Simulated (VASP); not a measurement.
# GaN (P6_3mc) in VASP: vibrations by perturbation theory with PBEsol

Aim: the vibrations by perturbation theory of GaN with PBEsol.

Program: VASP 6.6.1. These are calculated values, not measurements. Logs are shortened: lines on timing, memory, paths and dates and some standing lists are left out, and cuts for length are marked.

## Step 1: The cell of the first run

It takes space group P6_3mc (No. 186, hexagonal). The conventional cell has a = 3.023 Å, b = 3.023 Å, c = 4.933 Å, α = 90.00°, β = 90.00°, γ = 120.00°. Ga (site symmetry 3m) has 4 N at 1.85 Å within 2.5 Å. N (site symmetry 3m) has 4 Ga at 1.85 Å within 2.5 Å.

## Step 2: Vibrations by perturbation theory, PBEsol

INCAR reads:

```
SYSTEM = GaN
  PREC = Accurate
  ENCUT = 600
  EDIFF = 1E-8
  ISMEAR = 0
  SIGMA = 0.01
  LREAL = .False.
  LASPH = .True.
  NELM = 120
  ALGO = Normal
  ISIF = 2
  LWAVE = .False.
  LCHARG = .True.
  GGA = PS
  NBANDS = 26
  IBRION = 8
  NSW = 1
  GGA_COMPAT = .False.
```

KPOINTS reads:

```
regular mesh
0
Gamma
  9 9 6
  0 0 0
```

POSCAR reads:

```
GaN
1.0
    3.0234605065      0.0000000000      0.0000000000
   -1.5117302533      2.6183936060      0.0000000000
    0.0000000000      0.0000000000      4.9334382014
Ga N
2 2
Direct
    0.3333333333      0.6666666667      0.0005896394
    0.6666666667      0.3333333333      0.5005896394
    0.3333333333      0.6666666667      0.3764103606
    0.6666666667      0.3333333333      0.8764103606
```

Potentials or basis: VASP PAW PBE potentials, release 64 (Ga_d, N).

Launch:

```
$ cat potpaw_PBE.64/Ga_d/POTCAR potpaw_PBE.64/N/POTCAR > POTCAR
$ mpirun -np 1 vasp_std > vasp.out
```

OUTCAR:

```text
SYSTEM = GaN
   PREC = Accurate
   ENCUT = 600
   EDIFF = 1E-8
   ISMEAR = 0
   LREAL = .False.
   LASPH = .True.
   NELM = 120
   ISIF = 2
   GGA = PS
   IBRION = 8
   NSW = 1

 ion  position               nearest neighbor table
   1  0.333  0.667  0.001-   4 1.85   4 1.85   4 1.85   3 1.85
   2  0.667  0.333  0.501-   3 1.85   3 1.85   3 1.85   4 1.85
   3  0.333  0.667  0.376-   2 1.85   2 1.85   2 1.85   1 1.85
   4  0.667  0.333  0.876-   1 1.85   1 1.85   1 1.85   2 1.85

  LATTYP: Found a hexagonal cell.
 ALAT       =     3.0234605065
 C/A-ratio  =     1.6317190818

  Lattice vectors:

 A1 = (   3.0234605065,   0.0000000000,   0.0000000000)
 A2 = (  -1.5117302533,   2.6183936060,   0.0000000000)
 A3 = (   0.0000000000,   0.0000000000,   4.9334382014)

Analysis of symmetry for initial positions (statically):
=====================================================================
 Subroutine PRICEL returns:
 Original cell was already a primitive cell.

 Routine SETGRP: Setting up the symmetry group for a
 hexagonal supercell.

 Subroutine GETGRP returns: Found 12 space group operations
 (whereof  6 operations were pure point group operations)
 out of a pool of 24 trial point group operations.

The static configuration has the point symmetry C_3v.
 The point group associated with its full space group is C_6v.

Analysis of symmetry for dynamics (positions and initial velocities):
=====================================================================
 Subroutine PRICEL returns:
 Original cell was already a primitive cell.

 Routine SETGRP: Setting up the symmetry group for a
 hexagonal supercell.

 Subroutine GETGRP returns: Found 12 space group operations
 (whereof  6 operations were pure point group operations)
 out of a pool of 24 trial point group operations.

The dynamic configuration has the point symmetry C_3v.
 The point group associated with its full space group is C_6v.

 Subroutine INISYM returns: Found 12 space group operations
 (whereof  6 operations are pure point group operations),
 and found     1 'primitive' translations

----------------------------------------------------------------------------------------

                                     Primitive cell

  volume of cell :      39.0561

  direct lattice vectors                    reciprocal lattice vectors
     3.023460507  0.000000000  0.000000000     0.330746837  0.190956776  0.000000000
    -1.511730253  2.618393606  0.000000000     0.000000000  0.381913551  0.000000000
     0.000000000  0.000000000  4.933438201     0.000000000  0.000000000  0.202698394

  length of vectors
     3.023460507  3.023460507  4.933438201     0.381913551  0.381913551  0.202698394

  position of ions in fractional coordinates (direct lattice)
     0.333333333  0.666666667  0.000589639
     0.666666667  0.333333333  0.500589639
     0.333333333  0.666666667  0.376410361
     0.666666667  0.333333333  0.876410361

  ion indices of the primitive-cell ions
   primitive index   ion index
                 1           1
                 2           2
                 3           3
                 4           4

----------------------------------------------------------------------------------------

 KPOINTS: regular mesh

Automatic generation of k-mesh.
 Grid dimensions read from file:
 generate k-points for:    9    9    6

 Generating k-lattice:

  Cartesian coordinates                     Fractional coordinates (reciprocal lattice)
     0.036749649  0.021217420  0.000000000     0.111111111  0.000000000  0.000000000
     0.000000000  0.042434839  0.000000000     0.000000000  0.111111111  0.000000000
     0.000000000  0.000000000  0.033783066     0.000000000  0.000000000  0.166666667

  Length of vectors
     0.042434839  0.042434839  0.033783066

[... 64 lines left out ...]
   NELECT =      36.0000    total number of electrons
   NUPDOWN=      -1.0000    fix difference up-down
   EMIN   =  10.00;   EMAX   =-10.00  energy-range for DOS
   EFERMI =   0.00;   METHOD = LEGACY
   ISMEAR =     0;   SIGMA  =   0.01  broadening in eV -4-tet -1-fermi 0-gaus
   EFERMI_NEDOS =   21; number of points for ismear=-14 and -15
   IALGO  =     38    algorithm
   IMIX   =      4    mixing-type and parameters
     AMIX     =   0.40;   BMIX     =  1.00
     AMIX_MAG =   1.60;   BMIX_MAG =  1.00
  volume/ion in A,a.u.               =       9.76        65.89
  Fermi-wavevector in a.u.,A,eV,Ry     =   1.593233  3.010774 34.536922  2.538392
  Thomas-Fermi vector in A             =   2.691495
   LORBIT       =      0    0 simple, 1 ext, 2 COOP (PROOUT), +10 PAW based schemes
   GGA     = PS    functional components
   LHFCALC =     F    Hartree Fock is set to
   AEXX    =    0.0000 exact exchange contribution
   IVDW    =     0    specifies the selected vdW correction
   LEPSILON=     F    determine dielectric tensor
   LRPA    =     F    only Hartree local field effects (RPA)
 non-spin polarized calculation
 Gauss-broadening in eV      SIGMA  =   0.01
  energy-cutoff  :      600.00
  volume of cell :       39.06
 maximum number of plane-waves:      1323
   NGX = 13   NGY = 13   NGZ = 19

--------------------------------------- Ionic step        1  -------------------------------------------

 number of electron      35.9999988 magnetization

 Free energy of the ion-electron system (eV)
  ---------------------------------------------------
  ext. energy  EPLUGINS =         0.00000000
  ---------------------------------------------------
  free energy    TOTEN  =       -25.57906259 eV

  energy without entropy =      -25.57906259  energy(sigma->0) =      -25.57906259

 E-fermi :   7.1540     XC(G=0): -12.7739

 val. band max:        7.0636549208   @ k =   0.0000   0.0000   0.0000
 cond. band min:       9.9558284674   @ k =   0.0000   0.0000   0.0000
 fundamental gap:      2.8921735465
 Fermi energy:         7.1539851112

 k-point     1 :       0.0000    0.0000    0.0000
  band No.  band energies     occupation
      1     -10.4182      2.00000
      2      -8.9486      2.00000
      3      -6.6018      2.00000
      4      -6.5766      2.00000
      5      -6.5766      2.00000
      6      -6.4770      2.00000
[... 685 lines left out ...]
     25      20.8169      0.00000
     26      21.9346      0.00000

 [... further k-points ...]
[... 5 lines left out ...]
  --------------------------------------------------------------------------------------
  -------------------------------------------------------------------------------------
  Total        9.5998032      9.5998032      9.6151311     -0.0000000      0.0000000      0.0000000
  in kB      393.8075041    393.8075041    394.4362931     -0.0000000      0.0000000      0.0000000
  external PRESSURE =     394.0171004 kB  Pullay stress =       0.0000000 kB

 VOLUME and BASIS-vectors are now :
 -----------------------------------------------------------------------------
  energy-cutoff  :      600.00
  volume of cell :       39.06
      direct lattice vectors                 reciprocal lattice vectors
     3.023460507  0.000000000  0.000000000     0.330746837  0.190956776  0.000000000
    -1.511730253  2.618393606  0.000000000     0.000000000  0.381913551  0.000000000
     0.000000000  0.000000000  4.933438201     0.000000000  0.000000000  0.202698394

 POSITION                                       TOTAL-FORCE (eV/Angst)
 -----------------------------------------------------------------------------------
     -0.00000      1.74560      0.00291        -0.000000      0.000000      0.000441
      1.51173      0.87280      2.46963         0.000000     -0.000000      0.000441
     -0.00000      1.74560      1.85700         0.000000      0.000000     -0.000441
      1.51173      0.87280      4.32372        -0.000000     -0.000000     -0.000441
 -----------------------------------------------------------------------------------
    total drift:                               -0.000001     -0.000001      0.000104

  FREE ENERGIE OF THE ION-ELECTRON SYSTEM (eV)
  ---------------------------------------------------
  free  energy   TOTEN  =       -25.5790625856 eV

  energy  without entropy=      -25.5790625856  energy(sigma->0) =      -25.57906259

[... ionic steps 2 to 9 ...]

--------------------------------------- Ionic step       10  -------------------------------------------

------------------------ aborting loop because EDIFF is reached ----------------------------------------

[... ionic steps 11 to 11 ...]

--------------------------------------- Ionic step       12  -------------------------------------------

 Free energy of the ion-electron system (eV)
  ---------------------------------------------------
  ---------------------------------------------------
  free energy    TOTEN  =        -0.25283970 eV

  energy without entropy =       -0.25283970

------------------------ aborting loop because EDIFF is reached ----------------------------------------

 INTERNAL STRAIN TENSOR  FOR ION    3  DIRECTION 3   (eV/Angst):
 -----------------------------------------------------------------------------
    11.01676 -0.00000 -0.00000
    -0.00000 11.01676  0.00000
     0.00000 -0.00000-21.14605

 INTERNAL STRAIN TENSOR FOR ION    4 for displacements in x,y,z  (eV/Angst):
          X           Y           Z          XY          YZ          ZX
  --------------------------------------------------------------------------------
  x    -0.00000     0.00000     0.00000    17.68181    -0.00000    10.95399
  y    17.68181   -17.68181    -0.00000     0.00000    11.18133    -0.00000
  z    11.01676    11.01676   -21.14605    -0.00000     0.00000     0.00000

 SECOND DERIVATIVES (NOT SYMMETRIZED)
 ------------------------------------
               1X          1Y          1Z          2X          2Y          2Z          3X          3Y          3Z          4X          4Y          4Z
  1X   -20.049326    0.000000    0.000000    0.707190   -0.000000    0.000000    0.321125   -0.000000    0.000000   19.021010   -0.000000   -0.000000
  1Y     0.000000  -20.049326    0.000000   -0.000000    0.707190    0.000000   -0.000000    0.321125    0.000000   -0.000000   19.021010    0.000000
  1Z     0.000000    0.000000  -28.822797   -0.000000    0.000000   10.480981    0.000000    0.000000   13.184364    0.000000   -0.000000    5.157452
  2X     0.707190   -0.000000   -0.000000  -20.049326    0.000000    0.000000   19.021010   -0.000000    0.000000    0.321125   -0.000000    0.000000
  2Y    -0.000000    0.707190   -0.000000    0.000000  -20.049326    0.000000   -0.000000   19.021010    0.000000   -0.000000    0.321125    0.000000
  2Z     0.000000   -0.000000   10.480981    0.000000   -0.000000  -28.822797   -0.000000    0.000000    5.157452    0.000000    0.000000   13.184364
  3X     0.332407   -0.000000   -0.000000   19.031403   -0.000000   -0.000000  -20.294552    0.000000    0.000000    0.930742   -0.000000    0.000000
  3Y    -0.000000    0.332407    0.000000   -0.000000   19.031403    0.000000    0.000000  -20.294552    0.000000   -0.000000    0.930742    0.000000
  3Z     0.000000   -0.000000   13.170974    0.000000    0.000000    5.189863   -0.000000    0.000000  -26.386550    0.000000   -0.000000    8.025713
  4X    19.031403   -0.000000    0.000000    0.332407   -0.000000    0.000000    0.930742   -0.000000    0.000000  -20.294552    0.000000    0.000000
  4Y    -0.000000   19.031403   -0.000000   -0.000000    0.332407    0.000000   -0.000000    0.930742    0.000000    0.000000  -20.294552    0.000000
  4Z    -0.000000    0.000000    5.189863    0.000000    0.000000   13.170974    0.000000    0.000000    8.025713    0.000000    0.000000  -26.386550

 Eigenvectors and eigenvalues of the dynamical matrix
 ----------------------------------------------------

   1 f  =   24.678241 THz   155.057962 2PiTHz  823.177515 cm-1   102.060958 meV
             X         Y         Z           dx          dy          dz
     -0.000000  1.745596  0.002909    -0.000000    0.000000    0.093128
      1.511730  0.872798  2.469628     0.000000   -0.000000   -0.093128
     -0.000000  1.745596  1.856997    -0.000000   -0.000000   -0.700947
      1.511730  0.872798  4.323716     0.000000   -0.000000    0.700947
[... 71 lines left out ...]
  12 f/i=    0.004208 THz     0.026441 2PiTHz    0.140369 cm-1     0.017404 meV
             X         Y         Z           dx          dy          dz
     -0.000000  1.745596  0.002909     0.639071    0.089737   -0.000000
      1.511730  0.872798  2.469628     0.639071    0.089737   -0.000000
     -0.000000  1.745596  1.856997     0.286218    0.040190   -0.000000
      1.511730  0.872798  4.323716     0.286218    0.040190   -0.000000

--------------------------------------------------------------------------------------------------------

 ELASTIC MODULI CONTR FROM IONIC RELAXATION (kBar)
 Direction    XX          YY          ZZ          XY          YZ          ZX
 --------------------------------------------------------------------------------
 XX       -1752.8518    668.4655   1039.0601      0.0000     -0.0000     -0.0000
 YY         668.4655  -1752.8518   1039.0601      0.0000      0.0000      0.0000
 ZZ        1039.0601   1039.0601  -1991.2567     -0.0000      0.0000      0.0000
 XY           0.0000      0.0000     -0.0000  -1210.6587      0.0000     -0.0000
 YZ           0.0000      0.0000      0.0000      0.0000   -485.5745      0.0000
 ZX          -0.0000      0.0000      0.0000     -0.0000      0.0000   -515.6661
 --------------------------------------------------------------------------------
```

Run time: 21 min. Hardware: 1 thread of Oxide Virtual Turin-like, shared host; peak memory 0.61 GiB.

What came out:

```yaml
Highest_phonon_frequency_at_Γ_LO-TO_splitting_left_out: 823 cm⁻¹
```

Phonon frequencies in cm⁻¹ (negative: imaginary):
```
              q point                                frequencies
(0.000, 0.000, 0.000)  0 0 0 120 120 380 654 672 672 692 692 823
```

Caveat: the cell stands under pressure or tension, which shifts response properties; the PAW data sets were made with another functional, which shifts forces and pressure a little.
